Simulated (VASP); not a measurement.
Runs of VASP 6.6.1 on ZrB2. The structure is that of space group P6/mmm (No. 191), or close to it. The cells are those of the table. 

```tsv
task	cell	gap on the mesh (eV)	pressure (GPa)
single point	a = 3.041, b = 3.041, c = 3.381 Å, angles 90.0, 90.0, 120.0°, 3 atoms	none	(a)
relaxation of cell and atoms	relaxed from a = 3.170, b = 3.170, c = 3.533 Å, angles 90.0, 90.0, 120.0°, 3 atoms	none	0.0
relaxation of cell and atoms	relaxed to 20 GPa from a = 3.170, b = 3.170, c = 3.533 Å, angles 90.0, 90.0, 120.0°, 3 atoms	none	20.0
relaxation of cell and atoms	relaxed to 30 GPa from a = 3.170, b = 3.170, c = 3.533 Å, angles 90.0, 90.0, 120.0°, 3 atoms	none	30.0
single point	a = 3.098, b = 3.098, c = 3.452 Å, angles 90.0, 90.0, 120.0°, 3 atoms	none	20.2
single point	a = 3.131, b = 3.131, c = 3.495 Å, angles 90.0, 90.0, 120.0°, 3 atoms	none	10.2
relaxation of cell and atoms	relaxed to 10 GPa from a = 3.170, b = 3.170, c = 3.533 Å, angles 90.0, 90.0, 120.0°, 3 atoms	none	9.9
```

Alike in all rows: level PBE; potentials or basis VASP PAW PBE potentials, release 64 (Zr_sv, B); no spin polarisation; k mesh 10 × 10 × 8; cutoff (eV) 500; smearing methfessel-paxton 0.05 eV.

Q: Estimate the missing entries.

A: (a) 40.3.

Caveats: the cell stands under pressure (at least some runs); the cell is relaxed towards a set pressure, so the run minimises the enthalpy, not the energy (at least some runs).

A k mesh can miss the band edges, and the runs leave out spin-orbit coupling on Zr.

A gap of «none» marks levels without a gap at the run's occupations.

Wall time of the runs with 3 atoms in the input: PBE single point (3 runs), 20 to 42 s each; PBE cell relaxation (4 runs), 49 s to 2.2 min each. They ran on one MPI rank of Intel Xeon (Emerald Rapids) or Intel Xeon 8481C. Launch command: `mpirun -np 1 vasp_std > vasp.out`. The times give a sense of scale, and aren't a controlled comparison. The hosts were shared, so the times are rough.
